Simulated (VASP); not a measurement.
Write the native input for VASP 6.6.1 that does the following.

* Task: single point
* Functional: PBE
* Potentials or basis: VASP PAW PBE potentials, release 64 (Sn_d, O)
* Cutoff: 520 eV
* k mesh: 6 × 6 × 8
* Occupations: gaussian, width 0.05 eV
* Spin: no spin polarisation
* Dipole correction: no
* Further INCAR settings: ALGO = Normal; EDIFF = 1e-06; NBANDS = 35

The structure of SnO2 lies in POSCAR:

```
SnO2
1.0
    4.8277049961      0.0000000000      0.0000000000
    0.0000000000      4.8277049961      0.0000000000
    0.0000000000      0.0000000000      2.9789516654
Sn O
2 4
Direct
    0.0000000000      0.0000000000      0.0000000000
    0.5000000000      0.5000000000      0.5000000000
    0.3066050863      0.3066050863      0.0000000000
    0.1933949137      0.8066050863      0.5000000000
    0.6933949137      0.6933949137      0.0000000000
    0.8066050863      0.1933949137      0.5000000000
```

This cell differs from its parent crystal: strain +0.000 along x and y, -0.080 along z.

One way to write it, as run:

INCAR

```
SYSTEM = SnO2
ALGO = Normal
EDIFF = 1E-6
ENCUT = 520
GGA = PE
ISIF = 2
ISMEAR = 0
LASPH = .True.
LCHARG = .True.
LELF = .True.
LREAL = .False.
LVHAR = .True.
LWAVE = .False.
NBANDS = 35
NELM = 80
PREC = Accurate
SIGMA = 0.05
```

KPOINTS

```
k-points
0
Gamma
  6 6 8
  0 0 0
```

Potentials or basis: VASP PAW PBE potentials, release 64 (Sn_d, O).

Run with:

```console
$ cat potpaw_PBE.64/Sn_d/POTCAR potpaw_PBE.64/O/POTCAR > POTCAR
$ mpirun -np 1 vasp_std > vasp.out
```

Results of the run:

```
Pressure               : 24.6 GPa
Largest force          : 0.910 eV/Å
Band gap on the k mesh : 1.92 eV
```

Caveat: the cell differs from its parent crystal (strain +0.000 along x and y, -0.080 along z); the stress differs along the axes, from 15 to 44 GPa; spin-orbit coupling is left out, which moves the levels of the heavy elements.

Wall time 76 s on 1 thread of Intel Xeon 8481C, on a shared host, peak memory 0.23 GiB.
